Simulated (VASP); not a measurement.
# Ga (P6/mmm) in VASP: single point with PBEsol+D3(BJ)

Aim: the single point of Ga with PBEsol+D3(BJ).

Program: VASP 6.6.1. These are calculated values, not measurements. Logs are shortened: lines on timing, memory, paths and dates and some standing lists are left out, and cuts for length are marked.

**1. The cell of the first run**

Symmetry: P6/mmm, No. 191, hexagonal system. Conventional cell: a = 4.108 Å, b = 4.108 Å, c = 4.408 Å, α = 90.00°, β = 90.00°, γ = 120.00°. Ga (site symmetry 6/mmm) has 8 Ga at 4.11 to 4.41 Å within 5.4 Å.

**2. Single point, PBEsol+D3(BJ)**

Input file INCAR:

```
  PREC = Accurate
  ENCUT = 500
  EDIFF = 1E-6
  ISMEAR = 1
  SIGMA = 0.05
  LREAL = F
  LASPH = T
  NELM = 120
  ALGO = Normal
  ISIF = 2
  LWAVE = F
  LCHARG = T
  GGA = PS
  IVDW = 12
  LELF = T
  LVHAR = T
  NBANDS = 12
  GGA_COMPAT = F
```

Input file KPOINTS:

```
regular mesh
0
Gamma
  8 8 7
```

Input file POSCAR:

```
Ga
1.0
    4.1079182500      0.0000000000      0.0000000000
   -2.0539591200      3.5575615600      0.0000000000
    0.0000000000      0.0000000000      4.4084838300
Ga
1
Direct
    0.0000000000      0.0000000000      0.5000000000
```

Potentials or basis: VASP PAW PBE potentials, release 64 (Ga_d).

Started as:

```
cat potpaw_PBE.64/Ga_d/POTCAR > POTCAR
mpirun -np 1 vasp_std > vasp.out
```

OUTCAR:

```text
PREC = Accurate
   ENCUT = 500
   EDIFF = 1E-6
   ISMEAR = 1
   LREAL = F
   LASPH = T
   NELM = 120
   ISIF = 2
   GGA = PS
   IVDW = 12
 IVDW          = 12

 ion  position               nearest neighbor table
   1  0.000  0.000  0.500-

  LATTYP: Found a hexagonal cell.
 ALAT       =     4.1079182500
 C/A-ratio  =     1.0731673713

  Lattice vectors:

 A1 = (   4.1079182500,   0.0000000000,   0.0000000000)
 A2 = (  -2.0539591200,   3.5575615600,   0.0000000000)
 A3 = (   0.0000000000,   0.0000000000,   4.4084838300)

Analysis of symmetry for initial positions (statically):
=====================================================================
 Subroutine PRICEL returns:
 Original cell was already a primitive cell.

 Routine SETGRP: Setting up the symmetry group for a
 hexagonal supercell.

 Subroutine GETGRP returns: Found 24 space group operations
 (whereof 24 operations were pure point group operations)
 out of a pool of 24 trial point group operations.

The static configuration has the point symmetry D_6h.

Analysis of symmetry for dynamics (positions and initial velocities):
=====================================================================
 Subroutine PRICEL returns:
 Original cell was already a primitive cell.

 Routine SETGRP: Setting up the symmetry group for a
 hexagonal supercell.

 Subroutine GETGRP returns: Found 24 space group operations
 (whereof 24 operations were pure point group operations)
 out of a pool of 24 trial point group operations.

The dynamic configuration has the point symmetry D_6h.

 Subroutine INISYM returns: Found 24 space group operations
 (whereof 24 operations are pure point group operations),
 and found     1 'primitive' translations

----------------------------------------------------------------------------------------

                                     Primitive cell

  volume of cell :      64.4263

  direct lattice vectors                    reciprocal lattice vectors
     4.107918250  0.000000000  0.000000000     0.243432303  0.140545705  0.000000000
    -2.053959120  3.557561560  0.000000000     0.000000000  0.281091411  0.000000000
     0.000000000  0.000000000  4.408483830     0.000000000  0.000000000  0.226835356

  length of vectors
     4.107918250  4.107918246  4.408483830     0.281091411  0.281091411  0.226835356

  position of ions in fractional coordinates (direct lattice)
     0.000000000  0.000000000  0.500000000

  ion indices of the primitive-cell ions
   primitive index   ion index
                 1           1

----------------------------------------------------------------------------------------

 KPOINTS: regular mesh

Automatic generation of k-mesh.
 Grid dimensions read from file:
 generate k-points for:    8    8    7

 Generating k-lattice:

  Cartesian coordinates                     Fractional coordinates (reciprocal lattice)
     0.030429038  0.017568213  0.000000000     0.125000000  0.000000000  0.000000000
     0.000000000  0.035136426  0.000000000     0.000000000  0.125000000  0.000000000
     0.000000000  0.000000000  0.032405051     0.000000000  0.000000000  0.142857143

  Length of vectors
     0.035136426  0.035136426  0.032405051

  Shift w.r.t. Gamma in fractional coordinates (k-lattice)
     0.000000000  0.000000000  0.000000000

 Subroutine IBZKPT returns following result:
 ===========================================

 Found     40 irreducible k-points:

 Following reciprocal coordinates:
            Coordinates               Weight
  0.000000  0.000000  0.000000      1.000000
  0.125000 -0.000000  0.000000      6.000000
  0.250000 -0.000000  0.000000      6.000000
  0.375000 -0.000000  0.000000      6.000000
  0.500000 -0.000000  0.000000      3.000000
  0.125000  0.125000  0.000000      6.000000
[... 16 lines left out ...]
  0.250000 -0.000000  0.285714     12.000000
  0.375000 -0.000000  0.285714     12.000000
 [... further k-points ...]
   k-points           NKPTS =     40   k-points in BZ     NKDIM =     40   number of bands    NBANDS=     12
   number of dos      NEDOS =    301   number of ions     NIONS =      1
   total plane-waves  NPLWV =  28800
   dimension x,y,z NGX =    30 NGY =   30 NGZ =   32
   dimension x,y,z NGXF=    60 NGYF=   60 NGZF=   64
   ions per type =               1
   NGX,Y,Z   is equivalent  to a cutoff of  12.14, 12.14, 12.07 a.u.
   NGXF,Y,Z  is equivalent  to a cutoff of  24.28, 24.28, 24.13 a.u.
 SYSTEM =  unknown system
   PREC   = accura    normal or accurate (medium, high low for compatibility)
   ISTART =      0    job   : 0-new  1-cont  2-samecut
   ICHARG =      2    charge: 1-file 2-atom 10-const
   ISPIN  =      1    spin polarized calculation?
   LNONCOLLINEAR =      F non collinear calculations
   LSORBIT =      F    spin-orbit coupling
   LASPH  =      T    aspherical Exc in radial PAW
   ENCUT  =  500.0 eV  36.75 Ry    6.06 a.u.   7.49  7.49  8.04*2*pi/ulx,y,z
   NELM   =    120;   NELMIN=  2; NELMDL= -5     # of ELM steps
   EDIFF  = 0.1E-05   stopping-criterion for ELM
   LREAL  =      F    real-space projection
   EDIFFG = 0.1E-04   stopping-criterion for IOM
   NSW    =      0    number of steps for IOM
   IBRION =     -1    ionic relax: 0-MD 1-quasi-New 2-CG
   NFREE  =      0    steps in history (QN), initial steepest desc. (CG)
   ISIF   =      2    stress and relaxation
   ISYM   =      2    0-nonsym 1-usesym 2-fastsym
   POTIM  = 0.5000    time-step for ionic-motion
   TEBEG  =    0.0;   TEEND  =   0.0 temperature during run
   PSTRESS=    0.0 pullay stress
   NELECT =      13.0000    total number of electrons
   NUPDOWN=      -1.0000    fix difference up-down
   EMIN   =  10.00;   EMAX   =-10.00  energy-range for DOS
   EFERMI =   0.00;   METHOD = LEGACY
   ISMEAR =     1;   SIGMA  =   0.05  broadening in eV -4-tet -1-fermi 0-gaus
   EFERMI_NEDOS =   21; number of points for ismear=-14 and -15
   IALGO  =     38    algorithm
   IMIX   =      4    mixing-type and parameters
     AMIX     =   0.40;   BMIX     =  1.00
     AMIX_MAG =   1.60;   BMIX_MAG =  1.00
  volume/ion in A,a.u.               =      64.43       434.77
  Fermi-wavevector in a.u.,A,eV,Ry     =   0.960214  1.814542 12.544726  0.922011
  Thomas-Fermi vector in A             =   2.089479
   LORBIT       =      0    0 simple, 1 ext, 2 COOP (PROOUT), +10 PAW based schemes
   GGA     = PS    functional components
   LHFCALC =     F    Hartree Fock is set to
   AEXX    =    0.0000 exact exchange contribution
   IVDW    =    12    specifies the selected vdW correction
   LEPSILON=     F    determine dielectric tensor
   LRPA    =     F    only Hartree local field effects (RPA)
 non-spin polarized calculation
 Methfessel and Paxton  Order N= 1 SIGMA  =   0.05
  energy-cutoff  :      500.00
  volume of cell :       64.43
 maximum number of plane-waves:      1660
 NGX is ok and might be reduce to    30
   NGX = 15   NGY = 15   NGZ = 17

 number of electron      13.0000004 magnetization

 Free energy of the ion-electron system (eV)
  ---------------------------------------------------
  ext. energy  EPLUGINS =         0.00000000
  ---------------------------------------------------
  free energy    TOTEN  =        -1.57788162 eV

  energy without entropy =       -1.57730269  energy(sigma->0) =       -1.57768864

 E-fermi :  -0.7166     XC(G=0):  -6.1753

 val. band max:       -0.7197605560   @ k =   0.3750  -0.0000   0.2857
 cond. band min:      -0.5996345975   @ k =   0.2500   0.1250   0.4286
 fundamental gap:      0.1201259585
 Fermi energy:        -0.7165983159

 k-point     1 :       0.0000    0.0000    0.0000
  band No.  band energies     occupation
      1     -16.2193      2.00000
      2     -16.1902      2.00000
      3     -16.1902      2.00000
      4     -16.1476      2.00000
      5     -16.1476      2.00000
      6      -7.0519      2.00000
      7       1.3019      0.00000
      8       3.2378      0.00000
      9       3.2378      0.00000
     10       3.5186      0.00000
     11       6.2961      0.00000
     12       8.4670      0.00000

 k-point     2 :       0.1250   -0.0000    0.0000
  band No.  band energies     occupation
      1     -16.2183      2.00000
      2     -16.1910      2.00000
      3     -16.1904      2.00000
      4     -16.1478      2.00000
      5     -16.1458      2.00000
      6      -6.9175      2.00000
      7       1.4282      0.00000
      8       1.9946      0.00000
      9       2.9927      0.00000
     10       3.9384      0.00000
     11       6.8096      0.00000
     12       7.7615      0.00000

 k-point     3 :       0.2500   -0.0000    0.0000
  band No.  band energies     occupation
      1     -16.2160      2.00000
      2     -16.1929      2.00000
      3     -16.1909      2.00000
      4     -16.1481      2.00000
      5     -16.1413      2.00000
      6      -6.5428      2.00000
      7       0.3157      0.00000
      8       1.7726      0.00000
      9       2.5167      0.00000
     10       4.4309      0.00000
     11       5.9838      0.00000
     12       9.0788      0.00000
[... 286 lines left out ...]
 k-point    23 :       0.2500   -0.0000    0.2857
  band No.  band energies     occupation
      1     -16.2122      2.00000
      2     -16.1940      2.00000
      3     -16.1918      2.00000
      4     -16.1480      2.00000
      5     -16.1412      2.00000
      6      -6.2848      2.00000
      7      -0.3081     -0.00000
      8       0.6824      0.00000
      9       2.7374      0.00000
     10       5.8853      0.00000
     11       6.3126      0.00000
     12       8.6631      0.00000

 k-point    24 :       0.3750   -0.0000    0.2857
  band No.  band energies     occupation
      1     -16.2099      2.00000
      2     -16.1960      2.00000
      3     -16.1923      2.00000
      4     -16.1482      2.00000
      5     -16.1367      2.00000
      6      -5.8105      2.00000
      7      -0.7198      1.10681
      8       0.3360      0.00000
      9       2.3697      0.00000
     10       4.6673      0.00000
     11       5.6297      0.00000
     12       8.6805      0.00000

 [... further k-points ...]

------------------------ aborting loop because EDIFF is reached ----------------------------------------

 Edisp (eV)   -0.23666

 E8    (eV) :    -0.1639

  FORCE on cell =-STRESS in cart. coord.  units (eV):
  Direction    XX          YY          ZZ          XY          YZ          ZX
  --------------------------------------------------------------------------------------
  -------------------------------------------------------------------------------------
  Total      -2.03356    -2.03356    -1.01367    -0.00000     0.00000    -0.00000
  in kB     -50.57135   -50.57135   -25.20835    -0.00000     0.00000    -0.00000
  external pressure =      -42.12 kB  Pullay stress =        0.00 kB

 VOLUME and BASIS-vectors are now :
 -----------------------------------------------------------------------------
  energy-cutoff  :      500.00
  volume of cell :       64.43
      direct lattice vectors                 reciprocal lattice vectors
     4.107918250  0.000000000  0.000000000     0.243432303  0.140545705  0.000000000
    -2.053959120  3.557561560  0.000000000     0.000000000  0.281091411  0.000000000
     0.000000000  0.000000000  4.408483830     0.000000000  0.000000000  0.226835356

 POSITION                                       TOTAL-FORCE (eV/Angst)
 -----------------------------------------------------------------------------------
      0.00000      0.00000      2.20424        -0.000000      0.000000      0.000000
 -----------------------------------------------------------------------------------
    total drift:                                0.000000      0.000000      0.000000

  FREE ENERGIE OF THE ION-ELECTRON SYSTEM (eV)
  ---------------------------------------------------
  free  energy   TOTEN  =        -1.8145387975 eV

  energy  without entropy=       -1.8139598630  energy(sigma->0) =       -1.81434582
```

Wall time 9.2 s (1 thread of Intel Xeon 6975P-C (Granite Rapids), shared host); peak memory 0.19 GiB.

What came out:

- Free energy: -1.8145 eV
- Pressure: -4.2 GPa
- Dispersion energy per atom: -0.237 eV

Levels at points of the mesh, in eV from the Fermi level:
```csv
k point,band 3,band 4,band 5,band 6,band 7,band 8,band 9,band 10,band 11,band 12
"(0.00, 0.00, 0.00)",-15.47,-15.43,-15.43,-6.34,2.02,3.95,3.95,4.24,7.01,9.18
"(0.50, 0.00, 0.00)",-15.48,-15.43,-15.42,-5.07,-0.90,2.72,3.13,5.47,7.26,7.92
```

Caveat: the PAW data sets were made with another functional, which shifts forces and pressure a little; pairwise dispersion overbinds metals, which lowers pressure and volume.
